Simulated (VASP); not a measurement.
# Mo4N in VASP: further runs, part 2 of 2

VASP 6.6.1. Earlier steps stand in the parts before.

**3. Relaxation of the atoms, PBEsol**

Input file INCAR:

```
SYSTEM = Mo4N
PREC = Accurate
ENCUT = 520
EDIFF = 1E-6
ISMEAR = 0
SIGMA = 0.1
LREAL = .FALSE.
LASPH = .TRUE.
NELM = 80
ALGO = Normal
ISIF = 2
LWAVE = .FALSE.
LCHARG = .FALSE.
LDIPOL = .TRUE.
IDIPOL = 3
DIPOL = 0.5 0.5 0.347
GGA = PS
IBRION = 2
NSW = 36
EDIFFG = -0.025
```

Input file KPOINTS:

```
regular mesh
0
G
  9 9 1
  0 0 0
```

Input file POSCAR:

```
Mo4N
1.0
    3.1294301619      0.0000000000      0.0000000000
    0.0000000000      3.1294301619      0.0000000000
    0.0000000000      0.0000000000     20.0433475232
Mo N
4 1
Selective dynamics
Direct
    0.5000000000      0.5000000000      0.1995674622  F F F
    0.0000000000      0.0000000000      0.2776340167  F F F
    0.5000000000      0.5000000000      0.3579998484  F F F
    0.0000000000      0.0000000000      0.4262435461  F F F
    0.2500000000      0.5000000000      0.4721440624  F F T
```

Potentials or basis: VASP PAW PBE potentials, release 64 (Mo_sv, N).

On the command line:

```bash
cat potpaw_PBE.64/Mo_sv/POTCAR potpaw_PBE.64/N/POTCAR > POTCAR
mpirun -np 1 vasp_std > vasp.out
```

OUTCAR:

```text
SYSTEM = Mo4N
   PREC = Accurate
   ENCUT = 520
   EDIFF = 1E-6
   ISMEAR = 0
   LREAL = .FALSE.
   LASPH = .TRUE.
   NELM = 80
   ISIF = 2
   GGA = PS
   IBRION = 2
   NSW = 36
   EDIFFG = -0.025

 ion  position               nearest neighbor table
   1  0.500  0.500  0.200-   2 2.71   2 2.71   2 2.71   2 2.71   3 3.18
   2  0.000  0.000  0.278-   1 2.71   1 2.71   1 2.71   1 2.71   3 2.74   3 2.74   3 2.74   3 2.74
                             4 2.98
   3  0.500  0.500  0.358-   5 2.42   4 2.60   4 2.60   4 2.60   4 2.60   2 2.74   2 2.74   2 2.74
                             2 2.74   1 3.18
   4  0.000  0.000  0.426-   5 1.98   5 1.98   3 2.60   3 2.60   3 2.60   3 2.60   2 2.98
   5  0.250  0.500  0.472-   4 1.98   4 1.98   3 2.42

  LATTYP: Found a simple tetragonal cell.
 ALAT       =     3.1294301619
 C/A-ratio  =     6.4047914433

  Lattice vectors:

 A1 = (   3.1294301619,   0.0000000000,   0.0000000000)
 A2 = (   0.0000000000,   3.1294301619,   0.0000000000)
 A3 = (   0.0000000000,   0.0000000000,  20.0433475232)

Analysis of symmetry for initial positions (statically):
=====================================================================
 Subroutine PRICEL returns:
 Original cell was already a primitive cell.

 Routine SETGRP: Setting up the symmetry group for a
 simple tetragonal supercell.

 Subroutine GETGRP returns: Found  2 space group operations
 (whereof  2 operations were pure point group operations)
 out of a pool of 16 trial point group operations.

The static configuration has the point symmetry C_1h.

Analysis of symmetry for dynamics (positions and initial velocities):
=====================================================================
 Subroutine PRICEL returns:
 Original cell was already a primitive cell.

[... 156 lines left out ...]
   LRPA    =     F    only Hartree local field effects (RPA)
 conjugate gradient relaxation of ions
 non-spin polarized calculation
 Gauss-broadening in eV      SIGMA  =   0.10
  energy-cutoff  :      520.00
  volume of cell :      196.29
 maximum number of plane-waves:      5322
   NGX = 11   NGY = 11   NGZ = 75

 dipolmoment           0.000000      0.000000     -0.028591 electrons x Angstroem

--------------------------------------- Ionic step        1  -------------------------------------------

 number of electron      60.9999996 magnetization

 Free energy of the ion-electron system (eV)
  ---------------------------------------------------
  ext. energy  EPLUGINS =         0.00000000
  ---------------------------------------------------
  free energy    TOTEN  =       -52.02592109 eV

  energy without entropy =      -52.00628566  energy(sigma->0) =      -52.01610338

------------------------ aborting loop because EDIFF is reached ----------------------------------------

  FORCE on cell =-STRESS in cart. coord.  units (eV):
  Direction    XX          YY          ZZ          XY          YZ          ZX
  --------------------------------------------------------------------------------------
  -------------------------------------------------------------------------------------
  Total       -2.1736272     -4.6754600     -1.9843747      0.0000000      0.0000000      1.2633587
  in kB      -17.7416844    -38.1622650    -16.1969589      0.0000000      0.0000000     10.3118470
  external PRESSURE =     -24.0336361 kB  Pullay stress =       0.0000000 kB
[... 65 lines left out ...]
--------------------------------------- Ionic step        3  -------------------------------------------

 number of electron      60.9999996 magnetization

 dipolmoment           0.000000      0.000000      0.056904 electrons x Angstroem

 Free energy of the ion-electron system (eV)
  ---------------------------------------------------
  ext. energy  EPLUGINS =         0.00000000
  ---------------------------------------------------
  free energy    TOTEN  =       -52.19818687 eV

  energy without entropy =      -52.18149628  energy(sigma->0) =      -52.18984158

 E-fermi :   1.3169     XC(G=0):  -5.6133

 val. band max:        1.3149502416   @ k =   0.1111   0.0000   0.0000
 cond. band min:       1.3310381680   @ k =   0.4444   0.0000   0.0000
 fundamental gap:      0.0160879264
 Fermi energy:         1.3168698541

 k-point     1 :       0.0000    0.0000    0.0000
  band No.  band energies     occupation
      1     -60.1895      2.00000
      2     -59.6431      2.00000
      3     -59.4569      2.00000
      4     -59.2144      2.00000
      5     -34.5785      2.00000
      6     -34.4794      2.00000
[... 925 lines left out ...]
     35       2.8531      0.00000
     36       3.4054      0.00000

 [... further k-points ...]

------------------------ aborting loop because EDIFF is reached ----------------------------------------

 vacuum level on the upper side and lower side of the slab       (xc-potential included)         0.330        -0.707

  FORCE on cell =-STRESS in cart. coord.  units (eV):
  Direction    XX          YY          ZZ          XY          YZ          ZX
  --------------------------------------------------------------------------------------
  -------------------------------------------------------------------------------------
  Total       -1.0081242     -1.1831323      0.8883280      0.0000000      0.0000000      1.9391644
  in kB       -8.2285603     -9.6570194      7.2507540      0.0000000      0.0000000     15.8279415
  external PRESSURE =      -3.5449419 kB  Pullay stress =       0.0000000 kB
[... 20 lines left out ...]
  FREE ENERGIE OF THE ION-ELECTRON SYSTEM (eV)
  ---------------------------------------------------
  free  energy   TOTEN  =       -52.1981868728 eV

  energy  without entropy=      -52.1814962830  energy(sigma->0) =      -52.18984158

 reached required accuracy - stopping structural energy minimisation

 vacuum level on the upper side and lower side of the slab         6.193         5.120
```

CONTCAR:

```text
Mo4N
   1.00000000000000
     3.1294301618999998    0.0000000000000000    0.0000000000000000
     0.0000000000000000    3.1294301618999998    0.0000000000000000
     0.0000000000000000    0.0000000000000000   20.0433475232000013
  Mo              N
     4     1
Selective dynamics
Direct
     0.5000000000000000    0.5000000000000000    0.1995674622000010   F   F   F
     0.0000000000000000    0.0000000000000000    0.2776340166999987   F   F   F
     0.5000000000000000    0.5000000000000000    0.3579998483999987   F   F   F
     0.0000000000000000    0.0000000000000000    0.4262435460999967   F   F   F
     0.2500000000000000    0.5000000000000000    0.4637994770565685   F   F   T

  0.00000000E+00  0.00000000E+00  0.00000000E+00
  0.00000000E+00  0.00000000E+00  0.00000000E+00
  0.00000000E+00  0.00000000E+00  0.00000000E+00
  0.00000000E+00  0.00000000E+00  0.00000000E+00
  0.00000000E+00  0.00000000E+00  0.00000000E+00
```

Wall time 12 min (1 thread of Intel Xeon Platinum 8375C at 2.90GHz (Ice Lake), shared host); peak memory 0.37 GiB.

Results:

```
Free energy               : -52.1982 eV
Energy gained by relaxing : 34.5 meV/atom
Ionic steps               : 3
Band gap on the k mesh    : zero (an odd number of electrons rules out a gap without spin polarisation)
```

The path:
```
step  energy change (eV)  largest force on free atoms (eV/Å)  pressure (GPa)
   1              0.0000                              1.9631           -2.40
   2             -0.1381                              0.9228           -1.31
   3             -0.1723                              0.0017           -0.35
```

Final structure:
```
Mo N
1.0
     3.12943    0.00000    0.00000
     0.00000    3.12943    0.00000
     0.00000    0.00000   20.04335
Mo N
4 1
Direct
  0.50000 0.50000 0.19957
  0.00000 0.00000 0.27763
  0.50000 0.50000 0.35800
  0.00000 0.00000 0.42624
  0.25000 0.50000 0.46380
```

Caveat: the PAW data sets were made with another functional, which shifts forces and pressure a little.
